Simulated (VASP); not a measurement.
# Ru in VASP: single point with PBEsol

Aim: the single point of Ru with PBEsol.

Everything below comes from runs of VASP 6.6.1. Logs are shortened: lines on timing, memory, paths and dates and some standing lists are left out, and cuts for length are marked.

### 1 The cell of the first run

The cell holds a slab with vacuum, 4 atoms: a = 2.690 Å, b = 2.690 Å, c = 27.413 Å, α = 90.00°, β = 90.00°, γ = 120.00°.

### 2 Single point, PBEsol

INCAR

```
SYSTEM = Ru
PREC = Accurate
ENCUT = 400
EDIFF = 1E-6
ISMEAR = 1
SIGMA = 0.1
LREAL = .False.
LASPH = .True.
NELM = 120
ALGO = Normal
ISIF = 2
LWAVE = .False.
LCHARG = .False.
LDIPOL = .True.
IDIPOL = 3
DIPOL = 0.5 0.5 0.333
GGA = PS
NBANDS = 36
GGA_COMPAT = .False.
NELMDL = -8
```

KPOINTS

```
regular mesh
0
Gamma
  15 15 1
  0 0 0
```

POSCAR

```
Ru
1.0
    2.6902190713      0.0000000000      0.0000000000
   -1.3451095357      2.3297980575      0.0000000000
    0.0000000000      0.0000000000     27.4134398122
Ru
4
Direct
    0.3333333333      0.6666666667      0.2188707452
    0.6666666667      0.3333333333      0.2935632322
    0.3333333333      0.6666666667      0.3711559006
    0.6666666667      0.3333333333      0.4484704094
```

Potentials or basis: VASP PAW PBE potentials, release 64 (Ru_pv).

On the command line:

```console
$ cat potpaw_PBE.64/Ru_pv/POTCAR > POTCAR
$ mpirun -np 1 vasp_std > vasp.out
```

OUTCAR:

```text
SYSTEM = Ru
   PREC = Accurate
   ENCUT = 400
   EDIFF = 1E-6
   ISMEAR = 1
   LREAL = .False.
   LASPH = .True.
   NELM = 120
   ISIF = 2
   GGA = PS
   NELMDL = -8

 ion  position               nearest neighbor table
   1  0.333  0.667  0.219-   2 2.57   2 2.57   2 2.57
   2  0.667  0.333  0.294-   1 2.57   1 2.57   1 2.57   3 2.63   3 2.63   3 2.63
   3  0.333  0.667  0.371-   4 2.63   4 2.63   4 2.63   2 2.63   2 2.63   2 2.63
   4  0.667  0.333  0.448-   3 2.63   3 2.63   3 2.63

  LATTYP: Found a hexagonal cell.
 ALAT       =     2.6902190713
 C/A-ratio  =    10.1900399505

  Lattice vectors:

 A1 = (   2.6902190713,   0.0000000000,   0.0000000000)
 A2 = (  -1.3451095357,   2.3297980575,   0.0000000000)
 A3 = (   0.0000000000,   0.0000000000,  27.4134398122)

Analysis of symmetry for initial positions (statically):
=====================================================================
 Subroutine PRICEL returns:
 Original cell was already a primitive cell.

 Routine SETGRP: Setting up the symmetry group for a
 hexagonal supercell.

 Subroutine GETGRP returns: Found  6 space group operations
 (whereof  6 operations were pure point group operations)
 out of a pool of 24 trial point group operations.

The static configuration has the point symmetry C_3v.

Analysis of symmetry for dynamics (positions and initial velocities):
=====================================================================
 Subroutine PRICEL returns:
 Original cell was already a primitive cell.

 Routine SETGRP: Setting up the symmetry group for a
 hexagonal supercell.

 Subroutine GETGRP returns: Found  6 space group operations
 (whereof  6 operations were pure point group operations)
 out of a pool of 24 trial point group operations.

The dynamic configuration has the point symmetry C_3v.

 Subroutine INISYM returns: Found  6 space group operations
 (whereof  6 operations are pure point group operations),
 and found     1 'primitive' translations

----------------------------------------------------------------------------------------

                                     Primitive cell

  volume of cell :     171.8183

  direct lattice vectors                    reciprocal lattice vectors
     2.690219071  0.000000000  0.000000000     0.371716940  0.214610875  0.000000000
    -1.345109536  2.329798058  0.000000000     0.000000000  0.429221750  0.000000000
     0.000000000  0.000000000 27.413439812     0.000000000  0.000000000  0.036478458

[... 95 lines left out ...]
   POTIM  = 0.5000    time-step for ionic-motion
   TEBEG  =    0.0;   TEEND  =   0.0 temperature during run
   PSTRESS=    0.0 pullay stress
   NELECT =      56.0000    total number of electrons
   NUPDOWN=      -1.0000    fix difference up-down
   EMIN   =  10.00;   EMAX   =-10.00  energy-range for DOS
   EFERMI =   0.00;   METHOD = LEGACY
   ISMEAR =     1;   SIGMA  =   0.10  broadening in eV -4-tet -1-fermi 0-gaus
   EFERMI_NEDOS =   21; number of points for ismear=-14 and -15
   IALGO  =     38    algorithm
   IMIX   =      4    mixing-type and parameters
     AMIX     =   0.40;   BMIX     =  1.00
     AMIX_MAG =   1.60;   BMIX_MAG =  1.00
  volume/ion in A,a.u.               =      42.95       289.87
  Fermi-wavevector in a.u.,A,eV,Ry     =   1.126629  2.129021 17.269786  1.269293
  Thomas-Fermi vector in A             =   2.263312
   LORBIT       =      0    0 simple, 1 ext, 2 COOP (PROOUT), +10 PAW based schemes
   GGA     = PS    functional components
   LHFCALC =     F    Hartree Fock is set to
   AEXX    =    0.0000 exact exchange contribution
   IVDW    =     0    specifies the selected vdW correction
   LEPSILON=     F    determine dielectric tensor
   LRPA    =     F    only Hartree local field effects (RPA)
 non-spin polarized calculation
 Methfessel and Paxton  Order N= 1 SIGMA  =   0.10
  energy-cutoff  :      400.00
  volume of cell :      171.82
 maximum number of plane-waves:      3227
 NGX is ok and might be reduce to    18

 dipolmoment           0.000000      0.000000     -0.191954 electrons x Angstroem

 number of electron      55.9999994 magnetization

 dipolmoment           0.000000      0.000000      0.001913 electrons x Angstroem

 Free energy of the ion-electron system (eV)
  ---------------------------------------------------
  ext. energy  EPLUGINS =         0.00000000
  ---------------------------------------------------
  free energy    TOTEN  =       -38.26201337 eV

  energy without entropy =      -38.25700485  energy(sigma->0) =      -38.26034386

 E-fermi :   0.5432     XC(G=0):  -5.2248

 val. band max:        0.5422738739   @ k =   0.1333   0.1333   0.0000
 cond. band min:       0.5564669382   @ k =   0.2000  -0.0000   0.0000
 fundamental gap:      0.0141930643
 Fermi energy:         0.5431809849

 k-point     1 :       0.0000    0.0000    0.0000
  band No.  band energies     occupation
      1     -43.1331      2.00000
      2     -42.6569      2.00000
      3     -42.2691      2.00000
      4     -42.2691      2.00000
      5     -42.1544      2.00000
      6     -42.1544      2.00000
[... 925 lines left out ...]
     35       7.3091      0.00000
     36       7.4182      0.00000

 [... further k-points ...]

------------------------ aborting loop because EDIFF is reached ----------------------------------------

 vacuum level on the upper side and lower side of the slab       (xc-potential included)        -0.147        -0.196

  FORCE on cell =-STRESS in cart. coord.  units (eV):
  Direction    XX          YY          ZZ          XY          YZ          ZX
  --------------------------------------------------------------------------------------
  -------------------------------------------------------------------------------------
  Total       -3.8786978     -3.8786978     -1.4472892      0.0000000      0.0000000     -0.0000000
  in kB      -36.1682145    -36.1682145    -13.4957318      0.0000000      0.0000000     -0.0000000
  external PRESSURE =     -28.6107202 kB  Pullay stress =       0.0000000 kB

 VOLUME and BASIS-vectors are now :
 -----------------------------------------------------------------------------
  energy-cutoff  :      400.00
  volume of cell :      171.82
      direct lattice vectors                 reciprocal lattice vectors
     2.690219071  0.000000000  0.000000000     0.371716940  0.214610875  0.000000000
    -1.345109536  2.329798058  0.000000000     0.000000000  0.429221750  0.000000000
     0.000000000  0.000000000 27.413439812     0.000000000  0.000000000  0.036478458

 POSITION                                       TOTAL-FORCE (eV/Angst)
 -----------------------------------------------------------------------------------
     -0.00000      1.55320      6.00000         0.000000     -0.000000     -0.093805
      1.34511      0.77660      8.04758        -0.000000      0.000000      0.125188
     -0.00000      1.55320     10.17466        -0.000000     -0.000000      0.556309
      1.34511      0.77660     12.29412         0.000000     -0.000000     -0.587692
 -----------------------------------------------------------------------------------
    total drift:                               -0.000000     -0.000000      0.002109

  FREE ENERGIE OF THE ION-ELECTRON SYSTEM (eV)
  ---------------------------------------------------
  free  energy   TOTEN  =       -38.2620133681 eV

  energy  without entropy=      -38.2570048512  energy(sigma->0) =      -38.26034386

 vacuum level on the upper side and lower side of the slab         5.562         5.510
```

stdout:

```text
POSCAR found type information on POSCAR Ru
 POSCAR found :  1 types and       4 ions
 scaLAPACK will be used
 -----------------------------------------------------------------------------
|                                                                             |
|                                                                             |
|     You enforced a specific xc type in the INCAR file but a different       |
|     I HOPE YOU KNOW WHAT YOU ARE DOING!                                     |
|                                                                             |
 -----------------------------------------------------------------------------

 LDA part: xc-table for (Slater+PW92), standard interpolation
 POSCAR, INCAR and KPOINTS ok, starting setup
 FFT: planning ... GRIDC
 FFT: planning ... GRID_SOFT
 FFT: planning ... GRID
 WAVECAR not read
 entering main loop
```

Run time: 6.2 min. Hardware: 1 thread of Intel Xeon 8481C, shared host; peak memory 0.27 GiB.

Results:

```yaml
Free_energy: -38.2620 eV
Largest_force: 0.588 eV/Å
Band_gap_on_the_k_mesh: zero (bands 28 and 29 overlap by 2.43 eV)
```

Forces in eV/Å, atoms in the order of the input:
```
Ru   0.000  0.000 -0.094
Ru   0.000  0.000  0.125
Ru   0.000  0.000  0.556
Ru   0.000  0.000 -0.588
```

Levels at points of the mesh, in eV from the Fermi level:
```csv
k point,band 26,band 27,band 28,band 29,band 30,band 31
"(0.00, 0.00, 0.00)",-2.05,-1.81,-0.89,-0.89,0.07,0.16
```

Caveat: the PAW data sets were made with another functional, which shifts forces and pressure a little.
